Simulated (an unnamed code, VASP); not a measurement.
# Two plane-wave programs on Ga2AsN

Contents of INCAR:

```
SYSTEM = Ga2AsN
PREC = Accurate
ENCUT = 520
EDIFF = 1E-6
ISMEAR = -1
SIGMA = 0.02
LREAL = .FALSE.
LASPH = .TRUE.
NELM = 100
ALGO = Normal
ISIF = 2
LWAVE = .FALSE.
LCHARG = .FALSE.
GGA = PS
NBANDS = 26
```

File KPOINTS:

```
Automatic mesh
0
G
  6 6 4
  0 0 0
```

The input POSCAR:

```
Ga2AsN
1.0
    3.5830262609      0.0000000000      0.0000000000
   -1.7915131304      3.1029917644      0.0000000000
    0.0000000000      0.0000000000      6.0045419992
N As Ga
1 1 2
Direct
    0.6666666667      0.3333333333     -0.0015673631
    0.3333333333      0.6666666667      0.4933170938
    0.6666666667      0.3333333333      0.6736064419
    0.3333333333      0.6666666667      0.0846438272
```

Input for the unnamed code:

```yaml
crystal:
  lattice:
    - [3.5830262609, 0.0, 0.0]
    - [-1.7915131304, 3.1029917644, 0.0]
    - [0.0, 0.0, 6.0045419992]
  atoms:
    - { symbol: "N", position: [0.6666666667, 0.3333333333, -0.0015673631] }
    - { symbol: As, position: [0.3333333333, 0.6666666667, 0.4933170938] }
    - { symbol: Ga, position: [0.6666666667, 0.3333333333, 0.6736064419] }
    - { symbol: Ga, position: [0.3333333333, 0.6666666667, 0.0846438272] }
kpoints:
  mp_grid: { grid: [6, 6, 4] }
hamiltonian:
  xc: pbesol
scf:
  occupations: { method: fermi_dirac, width: 0.02 }
  n_extra_bands: 5
output:
  forces: true
  stress: true
  eigenvalues: true
```

Alike in both runs: task single point; functional PBEsol; k mesh 6 × 6 × 4; occupations fermi-dirac, width 0.02 eV; no spin polarisation.

|  | VASP | unnamed code |
| --- | --- | --- |
| version | VASP 6.6.1 | unnamed code |
| potentials or method | VASP PAW PBE potentials, release 64 (N, As, Ga_d) | plane waves, PAW |
| plane-wave cutoff (eV) | 520 | 420 |
| valence electrons in the cell | 36 | 46 |

The unnamed code gave:

```
pressure (GPa)                                                : -0.2
traceless stress, the component that is largest in VASP (GPa) : 0.57
rms of the force components (eV/Å)                            : 0.077
```

Estimate VASP's values.

pressure (GPa): -0.1; traceless stress, the component that is largest in VASP (GPa): 0.53; rms of the force components (eV/Å): 0.084.

VASP's potentials were made for PBE, not for PBEsol. Atom by atom the forces differ by 0.010 eV/Å (rms over components). VASP's potentials hold 36 valence electrons a cell and the unnamed code's 46, so a difference there can come from the potentials and not from the codes.

Run times:

- unnamed code: 2.8 s of wall time on 4 threads of an Arm Neoverse N1, started by `dft run input.yaml --threads 4 --pin off --max-ram 3686MiB --backend cpu --events-out ev --progress --plain --runs-dir out`.

Each run was timed once on a shared host, so it is rough. A run may also have computed things that aren't shown. The unnamed code was a development build.
